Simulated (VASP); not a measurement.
Crystal: SiGe2.

```
Si Ge
1.0
     3.07314    0.00000    0.00000
     0.00000    3.07314    0.00000
     0.00000    0.00000    7.16869
Si Ge
1 2
Direct
  0.50000 0.50000 0.00000
  0.50000 0.50000 0.26432
  0.50000 0.50000 0.73568
```

The cell was generated, and may not be a known phase.

* Program: VASP 6.6.1
* Task: relaxation of cell and atoms
* Functional: PBE
* Potentials or basis: VASP PAW PBE potentials, release 64 (Si, Ge_d)
* Cutoff: 600 eV
* k mesh: 6 × 6 × 4
* Occupations: gaussian, width 0.1 eV
* Spin: no spin polarisation

At the start: pressure 27.2 GPa; volume 22.57 Å³/atom.

**Question.** Where does the relaxation end?

**Answer.** Over 21 steps the energy falls by 1682.8 meV/atom and the volume is 18.56 Å³/atom (-17.7 %); space group P4/mmm (No. 123, to 0.1 Å) before and after.

Step by step:
| step | energy change (eV) | largest force (eV/Å) | pressure (GPa) | volume (Å³) |
| --- | --- | --- | --- | --- |
| 1 | 0.0000 | 10.9693 | 27.24 | 67.70 |
| 2 | -2.3619 | 0.0580 | -10.85 | 101.17 |
| 3 | -2.5007 | 0.0025 | -10.56 | 98.68 |
| 4 | -2.5986 | 0.0650 | -10.51 | 96.73 |
| 5 | -3.6242 | 0.5089 | -11.75 | 82.96 |
| 6 | -4.1743 | 0.2556 | -7.22 | 75.52 |
| 7 | -4.1732 | 0.0121 | -8.27 | 76.40 |
| 8 | -4.1777 | 0.1424 | -7.58 | 75.87 |
| 9 | -4.7380 | 0.1433 | -5.45 | 65.87 |
| 10 | -4.8838 | 0.4120 | -2.56 | 60.91 |
| 11 | -4.6992 | 0.7187 | 10.59 | 51.57 |
| 12 | -4.9265 | 0.5591 | -0.88 | 58.67 |
| 13 | -4.9170 | 0.5355 | 2.41 | 56.07 |
| 14 | -4.9334 | 0.5557 | 0.33 | 57.66 |
| 15 | -4.9569 | 0.3720 | -0.33 | 57.51 |
| 16 | -4.9699 | 0.1939 | -0.71 | 57.28 |
| 17 | -4.9837 | 0.1860 | -0.90 | 57.10 |
| 18 | -5.0205 | 0.1642 | -0.63 | 56.55 |
| 19 | -5.0453 | 0.0880 | 0.14 | 55.43 |
| 20 | -5.0482 | 0.0253 | -0.25 | 55.76 |
| 21 | -5.0484 | 0.0037 | -0.23 | 55.69 |

Final structure:
```xyz
3
Lattice="2.6526 0.0000 0.0000 0.0000 2.6526 0.0000 0.0000 0.0000 7.9141" Properties=species:S:1:pos:R:3 pbc="T T T"
Si    1.3263    1.3263    0.0000
Ge    1.3263    1.3263    2.5661
Ge    1.3263    1.3263    5.3480
```

Caveat: the volume moved by over 15 % at a fixed basis, so the end points are rough.

Cost: the PBE cell relaxation behind this (3 atoms in its input) took 9.3 min of wall time on one MPI rank of Intel Xeon Platinum 8488C (Sapphire Rapids). The command was `mpirun -np 1 vasp_std > vasp.out`. The host was shared with other jobs.
